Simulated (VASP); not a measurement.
LaH:

```xyz
2
Lattice="-1.9361 1.9361 2.5108 1.9361 -1.9361 2.5108 1.9361 1.9361 -2.5108" Properties=species:S:1:pos:R:3 pbc="T T T"
La    0.0000    0.0000    0.0000
H     0.0000    0.0000    2.5108
```

The cell was generated, and may not be a known phase.

- Program: VASP 6.6.1
- Task: relaxation of cell and atoms
- Functional: PBE
- Potentials or basis: VASP PAW PBE potentials, release 64 (La, H)
- Cutoff: 600 eV
- k mesh: 7 × 7 × 7
- Occupations: gaussian, width 0.2 eV
- Spin: no spin polarisation

At the start: pressure -1.0 GPa; volume 18.82 Å³/atom.

**Question.** Where does the relaxation end?

**Answer.** Over 5 steps the energy falls by 20.4 meV/atom and the volume is 18.29 Å³/atom (-2.8 %); space group I4/mmm (No. 139, to 0.1 Å) before, Fm-3m (No. 225, to 0.1 Å).

The path:
| step | energy change (eV) | largest force (eV/Å) | pressure (GPa) | volume (Å³) |
| --- | --- | --- | --- | --- |
| 1 | 0.0000 | 0.0000 | -1.01 | 37.65 |
| 2 | -0.0256 | 0.0000 | -0.40 | 36.99 |
| 3 | -0.0389 | 0.0000 | 0.70 | 36.10 |
| 4 | -0.0390 | 0.0000 | 0.81 | 36.04 |
| 5 | -0.0407 | 0.0000 | 0.00 | 36.58 |

Final structure:
```xyz
2
Lattice="-1.8643 1.8643 2.6309 1.8643 -1.8643 2.6309 1.8643 1.8643 -2.6309" Properties=species:S:1:pos:R:3 pbc="T T T"
La    1.8643    1.8643   -2.6309
H     0.0000    0.0000    2.6309
```

Run time: a run of the PBE cell relaxation behind this (2 atoms in its input) took 43 s on one MPI rank of Intel Xeon 6975P-C (Granite Rapids). Launch command: `mpirun -np 1 vasp_std > vasp.out`. The host was shared with other jobs, which can slow a run.
